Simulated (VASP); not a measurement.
Here is a VASP 6.6.1 calculation.

INCAR

```
SYSTEM = Ir
ALGO = Normal
EDIFF = 1E-6
ENCUT = 520
GGA = PS
ISIF = 2
ISMEAR = -1
LASPH = .TRUE.
LCHARG = .TRUE.
LELF = .TRUE.
LREAL = .FALSE.
LVHAR = .TRUE.
LWAVE = .FALSE.
NBANDS = 10
NELM = 80
PREC = Accurate
SIGMA = 0.05
```

The input KPOINTS:

```
k-points
0
G
  11 11 11
  0 0 0
```

File POSCAR:

```
Ir
1.0
    0.0000000000      1.9160927718      1.9160927718
    1.9160927718      0.0000000000      1.9160927718
    1.9160927718      1.9160927718      0.0000000000
Ir
1
Direct
    0.0000000000      0.0000000000      0.0000000000
```

Potentials or basis: VASP PAW PBE potentials, release 64 (Ir).

Run with:

```bash
$ cat potpaw_PBE.64/Ir/POTCAR > POTCAR
$ mpirun -np 1 vasp_std > vasp.out
```

(1) Predict the band gap on the k mesh.

(2) What does it give for the pressure?

Results:

(1) zero (an odd number of electrons rules out a gap without spin polarisation).

(2) 1.0 GPa.

Caveat: the PAW data sets were made with another functional, which shifts forces and pressure a little; spin-orbit coupling is left out, which moves the levels of the heavy elements.

Time and hardware: the PBEsol single point behind this took 9.6 s (wall time) on one MPI rank of Intel Xeon Platinum 8375C (Ice Lake). The host was shared, so the time is rough.
